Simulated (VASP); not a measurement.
# WC (Imm2) in VASP: notebook

WC is run at these levels: PBEsol; tasks: single point.

All numbers are computed with VASP 6.6.1; they aren't measurements. Logs are shortened: lines on timing, memory, paths and dates and some standing lists are left out, and cuts for length are marked.

## 1. The cell of the first run

Symmetry: Imm2, No. 44, orthorhombic system. The conventional cell has a = 3.101 Å, b = 4.385 Å, c = 3.101 Å, α = 90.00°, β = 90.00°, γ = 90.00°. W (site symmetry mm2) has 6 C at 1.87 to 2.57 Å within 2.6 Å. C (site symmetry mm2) has 6 W at 1.87 to 2.57 Å within 2.6 Å.

## 2. Single point, PBEsol

File INCAR:

```
  PREC = Accurate
  ENCUT = 520
  EDIFF = 1E-6
  ISMEAR = 0
  SIGMA = 0.15
  LREAL = F
  LASPH = T
  NELM = 80
  ALGO = Normal
  ISIF = 2
  LWAVE = F
  LCHARG = F
  GGA = PS
  NBANDS = 16
```

File KPOINTS:

```
regular mesh
0
Gamma
  18 18 18
```

File POSCAR:

```
WC
1.0
    0.0000000000      2.1926840000      2.1926840000
    2.1926840000      0.0000000000      2.1926840000
    2.1926840000      2.1926840000      0.0000000000
W C
1 1
Direct
    0.1612422905      0.0000000000      0.0000000000
    0.5000000000      0.5000000000      0.5000000000
```

Potentials or basis: VASP PAW PBE potentials, release 64 (W_sv, C).

On the command line:

```console
cat potpaw_PBE.64/W_sv/POTCAR potpaw_PBE.64/C/POTCAR > POTCAR
mpirun -np 1 vasp_std > vasp.out
```

OUTCAR:

```text
PREC = Accurate
   ENCUT = 520
   EDIFF = 1E-6
   ISMEAR = 0
   LREAL = F
   LASPH = T
   NELM = 80
   ISIF = 2
   GGA = PS

 ion  position               nearest neighbor table
   1  0.161  0.000  0.000-   2 1.87   2 1.87   2 2.25   2 2.25   2 2.57   2 2.57
   2  0.500  0.500  0.500-   1 1.87   1 1.87   1 2.25   1 2.25   1 2.57   1 2.57

  LATTYP: Found a face centered cubic cell.
 ALAT       =     4.3853680000

  Lattice vectors:

 A1 = (   0.0000000000,   2.1926840000,   2.1926840000)
 A2 = (   2.1926840000,   0.0000000000,   2.1926840000)
 A3 = (   2.1926840000,   2.1926840000,   0.0000000000)

Analysis of symmetry for initial positions (statically):
=====================================================================
 Subroutine PRICEL returns:
 Original cell was already a primitive cell.

 Routine SETGRP: Setting up the symmetry group for a
 face centered cubic supercell.

 Subroutine GETGRP returns: Found  4 space group operations
 (whereof  4 operations were pure point group operations)
 out of a pool of 48 trial point group operations.

The static configuration has the point symmetry C_2v.

Analysis of symmetry for dynamics (positions and initial velocities):
=====================================================================
 Subroutine PRICEL returns:
 Original cell was already a primitive cell.

 Routine SETGRP: Setting up the symmetry group for a
 face centered cubic supercell.

 Subroutine GETGRP returns: Found  4 space group operations
 (whereof  4 operations were pure point group operations)
 out of a pool of 48 trial point group operations.

The dynamic configuration has the point symmetry C_2v.

 Subroutine INISYM returns: Found  4 space group operations
 (whereof  4 operations are pure point group operations),
 and found     1 'primitive' translations

----------------------------------------------------------------------------------------

                                     Primitive cell

  volume of cell :      21.0842

  direct lattice vectors                    reciprocal lattice vectors
     0.000000000  2.192684000  2.192684000    -0.228031034  0.228031034  0.228031034
     2.192684000  0.000000000  2.192684000     0.228031034 -0.228031034  0.228031034
     2.192684000  2.192684000  0.000000000     0.228031034  0.228031034 -0.228031034

  length of vectors
     3.100923451  3.100923451  3.100923451     0.394961337  0.394961337  0.394961337

  position of ions in fractional coordinates (direct lattice)
     0.161242290  0.000000000  0.000000000
     0.500000000  0.500000000  0.500000000

  ion indices of the primitive-cell ions
   primitive index   ion index
                 1           1
                 2           2

----------------------------------------------------------------------------------------

 KPOINTS: regular mesh

Automatic generation of k-mesh.
 Grid dimensions read from file:
 generate k-points for:   18   18   18

 Generating k-lattice:

  Cartesian coordinates                     Fractional coordinates (reciprocal lattice)
    -0.012668391  0.012668391  0.012668391     0.055555556  0.000000000  0.000000000
     0.012668391 -0.012668391  0.012668391     0.000000000  0.055555556  0.000000000
     0.012668391  0.012668391 -0.012668391     0.000000000  0.000000000  0.055555556

  Length of vectors
     0.021942296  0.021942296  0.021942296

  Shift w.r.t. Gamma in fractional coordinates (k-lattice)
     0.000000000  0.000000000  0.000000000

 Subroutine IBZKPT returns following result:
 ===========================================

 Found    865 irreducible k-points:

 Following reciprocal coordinates:
            Coordinates               Weight
  0.000000  0.000000  0.000000      1.000000
  0.055556  0.000000  0.000000      4.000000
  0.000000  0.055556  0.000000      4.000000
  0.111111  0.000000  0.000000      4.000000
  0.000000  0.111111  0.000000      4.000000
  0.166667  0.000000  0.000000      4.000000
[... 16 lines left out ...]
  0.000000  0.111111  0.055556      4.000000
  0.055556  0.000000  0.111111      8.000000
 [... further k-points ...]
   k-points           NKPTS =    865   k-points in BZ     NKDIM =    865   number of bands    NBANDS=     16
   number of dos      NEDOS =    301   number of ions     NIONS =      2
   total plane-waves  NPLWV =  13824
   dimension x,y,z NGX =    24 NGY =   24 NGZ =   24
   dimension x,y,z NGXF=    48 NGYF=   48 NGZF=   48
   ions per type =               1   1
   NGX,Y,Z   is equivalent  to a cutoff of  12.87, 12.87, 12.87 a.u.
   NGXF,Y,Z  is equivalent  to a cutoff of  25.73, 25.73, 25.73 a.u.
 SYSTEM =  unknown system
   PREC   = accura    normal or accurate (medium, high low for compatibility)
   ISTART =      0    job   : 0-new  1-cont  2-samecut
   ICHARG =      2    charge: 1-file 2-atom 10-const
   ISPIN  =      1    spin polarized calculation?
   LNONCOLLINEAR =      F non collinear calculations
   LSORBIT =      F    spin-orbit coupling
   LASPH  =      T    aspherical Exc in radial PAW
   ENCUT  =  520.0 eV  38.22 Ry    6.18 a.u.   5.77  5.77  5.77*2*pi/ulx,y,z
   NELM   =     80;   NELMIN=  2; NELMDL= -5     # of ELM steps
   EDIFF  = 0.1E-05   stopping-criterion for ELM
   LREAL  =      F    real-space projection
   EDIFFG = 0.1E-04   stopping-criterion for IOM
   NSW    =      0    number of steps for IOM
   IBRION =     -1    ionic relax: 0-MD 1-quasi-New 2-CG
   NFREE  =      0    steps in history (QN), initial steepest desc. (CG)
   ISIF   =      2    stress and relaxation
   ISYM   =      2    0-nonsym 1-usesym 2-fastsym
   POTIM  = 0.5000    time-step for ionic-motion
   TEBEG  =    0.0;   TEEND  =   0.0 temperature during run
   PSTRESS=    0.0 pullay stress
   NELECT =      18.0000    total number of electrons
   NUPDOWN=      -1.0000    fix difference up-down
   EMIN   =  10.00;   EMAX   =-10.00  energy-range for DOS
   EFERMI =   0.00;   METHOD = LEGACY
   ISMEAR =     0;   SIGMA  =   0.15  broadening in eV -4-tet -1-fermi 0-gaus
   EFERMI_NEDOS =   21; number of points for ismear=-14 and -15
   IALGO  =     38    algorithm
   IMIX   =      4    mixing-type and parameters
     AMIX     =   0.40;   BMIX     =  1.00
     AMIX_MAG =   1.60;   BMIX_MAG =  1.00
  volume/ion in A,a.u.               =      10.54        71.14
  Fermi-wavevector in a.u.,A,eV,Ry     =   1.553029  2.934800 32.815887  2.411900
  Thomas-Fermi vector in A             =   2.657319
   LORBIT       =      0    0 simple, 1 ext, 2 COOP (PROOUT), +10 PAW based schemes
   GGA     = PS    functional components
   LHFCALC =     F    Hartree Fock is set to
   AEXX    =    0.0000 exact exchange contribution
   IVDW    =     0    specifies the selected vdW correction
   LEPSILON=     F    determine dielectric tensor
   LRPA    =     F    only Hartree local field effects (RPA)
 non-spin polarized calculation
 Gauss-broadening in eV      SIGMA  =   0.15
  energy-cutoff  :      520.00
  volume of cell :       21.08
 maximum number of plane-waves:       588
   NGX = 11   NGY = 11   NGZ = 11

 number of electron      18.0000002 magnetization

 Free energy of the ion-electron system (eV)
  ---------------------------------------------------
  ext. energy  EPLUGINS =         0.00000000
  ---------------------------------------------------
  free energy    TOTEN  =       -21.88382981 eV

  energy without entropy =      -21.87533941  energy(sigma->0) =      -21.87958461

 E-fermi :  11.9137     XC(G=0): -13.7399

 val. band max:       11.9082912911   @ k =   0.0556  -0.3333  -0.3333
 cond. band min:      11.9140352833   @ k =   0.0000   0.3333   0.1111
 fundamental gap:      0.0057439922
 Fermi energy:        11.9137393600

 k-point     1 :       0.0000    0.0000    0.0000
  band No.  band energies     occupation
      1     -62.8468      2.00000
      2     -27.0492      2.00000
      3     -26.9993      2.00000
      4     -26.8443      2.00000
      5      -3.4820      2.00000
      6       6.6584      2.00000
[... 8 lines left out ...]
     15      21.3197      0.00000
     16      33.6184      0.00000

 k-point     2 :       0.0556    0.0000    0.0000
  band No.  band energies     occupation
      1     -62.8456      2.00000
      2     -27.0515      2.00000
      3     -27.0129      2.00000
      4     -26.8518      2.00000
      5      -3.4005      2.00000
      6       6.5406      2.00000
[... 8 lines left out ...]
     15      21.5529      0.00000
     16      32.9167      0.00000

 k-point     3 :       0.0000    0.0556    0.0000
  band No.  band energies     occupation
      1     -62.8456      2.00000
      2     -27.0651      2.00000
      3     -27.0015      2.00000
      4     -26.8518      2.00000
      5      -3.3905      2.00000
      6       6.5665      2.00000
[... 8 lines left out ...]
     15      21.5279      0.00000
     16      32.9161      0.00000

 k-point     4 :       0.1111    0.0000    0.0000
  band No.  band energies     occupation
      1     -62.8423      2.00000
      2     -27.0578      2.00000
      3     -27.0556      2.00000
      4     -26.8695      2.00000
      5      -3.1620      2.00000
      6       6.2244      2.00000
[... 8 lines left out ...]
     15      22.1955      0.00000
     16      31.3877      0.00000

 k-point     5 :       0.0000    0.1111    0.0000
  band No.  band energies     occupation
      1     -62.8422      2.00000
      2     -27.1130      2.00000
      3     -27.0084      2.00000
      4     -26.8701      2.00000
      5      -3.1216      2.00000
      6       6.2680      2.00000
[... 8 lines left out ...]
     15      22.1286      0.00000
     16      31.3999      0.00000

 k-point     6 :       0.1667    0.0000    0.0000
  band No.  band energies     occupation
      1     -62.8373      2.00000
      2     -27.1273      2.00000
      3     -27.0676      2.00000
      4     -26.8895      2.00000
      5      -2.7843      2.00000
      6       5.7825      2.00000
[... 8 lines left out ...]
     15      23.0513      0.00000
     16      29.8156      0.00000

 k-point     7 :       0.0000    0.1667    0.0000
  band No.  band energies     occupation
      1     -62.8370      2.00000
      2     -27.1908      2.00000
      3     -27.0191      2.00000
      4     -26.8923      2.00000
      5      -2.6924      2.00000
      6       5.7957      2.00000
[... 8 lines left out ...]
     15      23.0424      0.00000
     16      29.8037      0.00000

 k-point     8 :       0.2222    0.0000    0.0000
  band No.  band energies     occupation
      1     -62.8311      2.00000
      2     -27.2195      2.00000
      3     -27.0795      2.00000
      4     -26.9082      2.00000
      5      -2.2958      2.00000
      6       5.2806      2.00000
[... 8 lines left out ...]
     15      23.7172      0.00000
     16      28.7801      0.00000

 k-point     9 :       0.0000    0.2222    0.0000
  band No.  band energies     occupation
      1     -62.8305      2.00000
      2     -27.2899      2.00000
      3     -27.0325      2.00000
      4     -26.9141      2.00000
      5      -2.1298      2.00000
      6       5.2266      2.00000
[... 8 lines left out ...]
     15      24.0981      0.00000
     16      28.3232      0.00000
[... 172 lines left out ...]
 k-point    19 :       0.0000    0.5000    0.0000
  band No.  band energies     occupation
      1     -62.8074      2.00000
      2     -27.6479      2.00000
      3     -27.0803      2.00000
      4     -26.9751      2.00000
      5       0.9152      2.00000
      6       2.5219      2.00000
[... 8 lines left out ...]
     15      25.2016      0.00000
     16      27.8516      0.00000

 k-point    20 :       0.0556    0.0556    0.0000
  band No.  band energies     occupation
      1     -62.8452      2.00000
      2     -27.0643      2.00000
      3     -27.0106      2.00000
      4     -26.8509      2.00000
      5      -3.3638      2.00000
      6       6.5985      2.00000
[... 8 lines left out ...]
     15      21.5910      0.00000
     16      32.8810      0.00000

 k-point    21 :       0.0000    0.0556    0.0556
  band No.  band energies     occupation
      1     -62.8452      2.00000
      2     -27.0559      2.00000
      3     -27.0064      2.00000
      4     -26.8624      2.00000
      5      -3.3740      2.00000
      6       6.4090      2.00000
[... 8 lines left out ...]
     15      21.6581      0.00000
     16      32.7626      0.00000

 k-point    22 :       0.1111    0.0556    0.0000
  band No.  band energies     occupation
      1     -62.8426      2.00000
      2     -27.0729      2.00000
      3     -27.0413      2.00000
      4     -26.8635      2.00000
      5      -3.1788      2.00000
      6       6.3699      2.00000
[... 8 lines left out ...]
     15      22.0850      0.00000
     16      31.7279      0.00000

 k-point    23 :       0.0000    0.1111    0.0556
  band No.  band energies     occupation
      1     -62.8426      2.00000
      2     -27.0807      2.00000
      3     -27.0151      2.00000
      4     -26.8840      2.00000
      5      -3.1790      2.00000
      6       6.1489      2.00000
[... 8 lines left out ...]
     15      22.1790      0.00000
     16      31.6945      0.00000

 k-point    24 :       0.0556    0.0000    0.1111
  band No.  band energies     occupation
      1     -62.8425      2.00000
      2     -27.1071      2.00000
      3     -27.0136      2.00000
      4     -26.8633      2.00000
      5      -3.1495      2.00000
      6       6.4238      2.00000
[... 8 lines left out ...]
     15      22.0310      0.00000
     16      31.5899      0.00000

 [... further k-points ...]

------------------------ aborting loop because EDIFF is reached ----------------------------------------

  FORCE on cell =-STRESS in cart. coord.  units (eV):
  Direction    XX          YY          ZZ          XY          YZ          ZX
  --------------------------------------------------------------------------------------
  -------------------------------------------------------------------------------------
  Total       -1.0000218      6.2467645      6.2467645      0.0000000     -3.0183663      0.0000000
  in kB      -75.9909594    474.6872585    474.6872585      0.0000000   -229.3635447      0.0000000
  external PRESSURE =     291.1278526 kB  Pullay stress =       0.0000000 kB

 VOLUME and BASIS-vectors are now :
 -----------------------------------------------------------------------------
  energy-cutoff  :      520.00
  volume of cell :       21.08
      direct lattice vectors                 reciprocal lattice vectors
     0.000000000  2.192684000  2.192684000    -0.228031034  0.228031034  0.228031034
     2.192684000  0.000000000  2.192684000     0.228031034 -0.228031034  0.228031034
     2.192684000  2.192684000  0.000000000     0.228031034  0.228031034 -0.228031034

 POSITION                                       TOTAL-FORCE (eV/Angst)
 -----------------------------------------------------------------------------------
      0.00000      0.35355      0.35355         0.000000     -3.645230     -3.645230
      2.19268      2.19268      2.19268         0.000000      3.645230      3.645230
 -----------------------------------------------------------------------------------
    total drift:                               -0.000000      0.000339      0.000339

  FREE ENERGIE OF THE ION-ELECTRON SYSTEM (eV)
  ---------------------------------------------------
  free  energy   TOTEN  =       -21.8838298105 eV

  energy  without entropy=      -21.8753394073  energy(sigma->0) =      -21.87958461
```

Run time: 94 s. Hardware: 1 thread of Intel Xeon 6975P-C (Granite Rapids), shared host; peak memory 0.38 GiB.

Results:

```yaml
Free_energy: -21.8838 eV
Pressure: 29.1 GPa
Largest_force: 5.155 eV/Å
Band_gap_on_the_k_mesh: zero (bands 9 and 10 overlap by 3.13 eV)
```

Forces on the atoms (eV/Å):
```
W    0.000 -3.645 -3.645
C    0.000  3.645  3.645
```

Stress tensor (GPa, compression positive):
```
 -7.60   0.00   0.00
  0.00  47.47 -22.94
  0.00 -22.94  47.47
```

Caveat: the cell differs from its parent crystal (all W atoms moved -0.500 Å, as atom 1 towards its neighbour atom 1 (W) at 3.101 Å); the stress differs along the axes, from -8 to 47 GPa; the PAW data sets were made with another functional, which shifts forces and pressure a little; spin-orbit coupling is left out, which moves the levels of the heavy elements.

## 3. Single point, PBEsol

File INCAR:

```
SYSTEM = WC
ALGO = Normal
EDIFF = 1E-6
ENCUT = 520
GGA = PS
ISIF = 2
ISMEAR = 0
LASPH = .TRUE.
LCHARG = .FALSE.
LREAL = .FALSE.
LWAVE = .FALSE.
NBANDS = 16
NELM = 100
PREC = Accurate
SIGMA = 0.15
```

File KPOINTS:

```
k-points
0
G
  18 18 18
  0 0 0
```

POSCAR: that of step 2 with these lines changed.

```diff
@@ -8,3 +8,3 @@
 Direct
-    0.1612422905      0.0000000000      0.0000000000
+   -0.1209317179      0.0000000000      0.0000000000
     0.5000000000      0.5000000000      0.5000000000
```

Potentials or basis: VASP PAW PBE potentials, release 64 (W_sv, C).

On the command line:

```console
cat potpaw_PBE.64/W_sv/POTCAR potpaw_PBE.64/C/POTCAR > POTCAR
mpirun -np 1 vasp_std > vasp.out
```

Run time: 94 s. Hardware: 1 thread of Intel Xeon 6975P-C (Granite Rapids), shared host; peak memory 0.38 GiB.

Results (log left out):

```yaml
Free_energy: -22.4205 eV
Pressure: 12.8 GPa
Largest_force: 3.540 eV/Å
Band_gap_on_the_k_mesh: zero (bands 9 and 10 overlap by 2.98 eV)
```

Forces in eV/Å, atoms in the order of the input:
```
W    0.000  2.503  2.503
C    0.000 -2.503 -2.503
```

Stress tensor (GPa, compression positive):
```
-9.39  0.00  0.00
 0.00 23.96 -8.97
 0.00 -8.97 23.96
```

Levels at points of the mesh, in eV from the Fermi level:
```tsv
k point	band 6	band 7	band 8	band 9	band 10	band 11	band 12	band 13
(0.00, 0.00, 0.00)	-4.53	-4.04	-3.69	-2.54	-1.06	1.35	2.67	2.96
(0.50, 0.00, 0.00)	-8.91	-6.57	-6.23	1.09	1.41	2.62	4.67	9.02
(0.00, 0.50, 0.00)	-9.49	-6.06	-5.44	0.78	0.99	2.58	3.22	7.18
(0.50, 0.50, 0.00)	-6.36	-5.22	-2.74	-1.13	1.88	2.39	2.54	4.46
(0.00, 0.50, 0.50)	-6.92	-5.39	-3.34	-0.05	2.48	2.54	2.55	5.99
```

Caveat: the cell differs from its parent crystal (all W atoms moved +0.375 Å, as atom 1 towards its neighbour atom 1 (W) at 3.101 Å); the stress differs along the axes, from -9 to 24 GPa; the PAW data sets were made with another functional, which shifts forces and pressure a little; spin-orbit coupling is left out, which moves the levels of the heavy elements.

(Continued in part 2 of 2.)
